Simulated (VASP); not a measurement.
Write the native input for VASP 6.6.1 that does the following.

| Item | Value |
| --- | --- |
| Task | single point |
| Functional | PBE |
| Potentials or basis | VASP PAW PBE potentials, release 64 (Mg, V_sv) |
| Cutoff | 520 eV |
| k mesh | 6 × 6 × 6 |
| Occupations | gaussian, width 0.1 eV |
| Spin | collinear spin, ferromagnetic start |
| Starting moments | [0.0, 0.0, 2.55] μB |
| Dipole correction | no |
| Further INCAR settings | ALGO = Fast; EDIFF = 1e-06; NBANDS = 20 |

The structure of Mg2V lies in POSCAR:

```
Mg2V
1.0
    0.0000000000      3.3634196353      3.3634196353
    3.3634196353      0.0000000000      3.3634196353
    3.3634196353      3.3634196353      0.0000000000
Mg V
2 1
Direct
    0.2500000000      0.2500000000      0.2500000000
    0.7500000000      0.7500000000      0.7500000000
    0.0000000000      0.0000000000      0.0000000000
```

The input as run:

INCAR

```
SYSTEM = Mg2V
  ALGO = Fast
  EDIFF = 1E-6
  ENCUT = 520
  GGA = PE
  ISIF = 2
  ISMEAR = 0
  ISPIN = 2
  LASPH = .TRUE.
  LCHARG = .TRUE.
  LELF = .TRUE.
  LMAXMIX = 4
  LORBIT = 11
  LREAL = .FALSE.
  LVHAR = .TRUE.
  LWAVE = .FALSE.
  MAGMOM = 0 0 2.55
  NBANDS = 20
  NELM = 150
  PREC = Accurate
  SIGMA = 0.1
```

KPOINTS

```
k-points
0
G
  6 6 6
  0 0 0
```

Potentials or basis: VASP PAW PBE potentials, release 64 (Mg, V_sv).

Launch:

```console
$ cat potpaw_PBE.64/Mg/POTCAR potpaw_PBE.64/V_sv/POTCAR > POTCAR
$ mpirun -np 1 vasp_std > vasp.out
```

Results of the run:

```
Pressure                                              : 0.0 GPa
Net moment                                            : 3.86 μB per cell
Site moments                                          : Mg +0.02; V +2.92 μB
Valence electrons inside the program's atomic spheres : Mg 0.36; V 11.44
```

Wall time 79 s on 1 thread of Intel(R) Xeon(R) Platinum 8488C (Sapphire Rapids) (shared host), peak memory 0.25 GiB.
